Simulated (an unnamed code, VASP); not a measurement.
# Two plane-wave programs on Bi2Te2O

```
Bi Te O
1.0
     2.56809    1.48269    7.42999
    -2.56809    1.48269    7.42999
     0.00000   -2.96537    7.42999
Bi Te O
2 2 1
Direct
  0.98315 0.98315 0.98315
  0.16253 0.16253 0.16253
  0.51513 0.51513 0.51513
  0.71002 0.71002 0.71002
  0.35169 0.35169 0.35169
```

Alike in both runs: task relaxation of cell and atoms; functional PBE; k mesh 3 × 3 × 3; occupations gaussian, width 0.15 eV; no spin polarisation.

|  | VASP | unnamed code |
| --- | --- | --- |
| version | VASP 6.6.1 | unnamed code |
| potentials or method | VASP PAW PBE potentials, release 64 (Bi_d, Te, O), cutoff 600 eV | scalar-relativistic, plane waves, PAW |
| valence electrons in the cell | 48 | 68 |

```csv
,VASP,unnamed code,unnamed code less VASP
"gap on the k mesh at the Fermi level, each at its own relaxed structure (eV)",1.07,1.06,-0.010
relaxed volume (Å³/atom),27.60,27.38,-0.218
relaxed length of the cell vector where the two differ most in proportion (Å),9.341,9.261,-0.0791
```

VASP's potentials hold 48 valence electrons a cell and the unnamed code's 68, so a difference there can come from the potentials and not from the codes.

The k mesh is coarse, so the values compare programs but aren't converged. Neither program's run includes spin-orbit coupling. Noted on VASP's run: the volume moved by over 15 %.

Cost of the runs:

|  | VASP | unnamed code |
| --- | --- | --- |
| wall time | not given | 39 s |
| run on | 1 core | 1 thread |
| processor | Intel Xeon 6975P-C (Granite Rapids) | Intel Xeon 6975P-C (Granite Rapids) |
| launch command | `mpirun -np 1 vasp_std > vasp.out` | `dft run input.yaml --threads 1 --pin off --max-ram 2560MiB --backend cpu --events-out ev --progress --plain --runs-dir out` |

Each run was timed once on a host shared with other jobs, which can slow it. The unnamed code's time covers its whole relaxation, of 16 steps. The unnamed code was a development build.
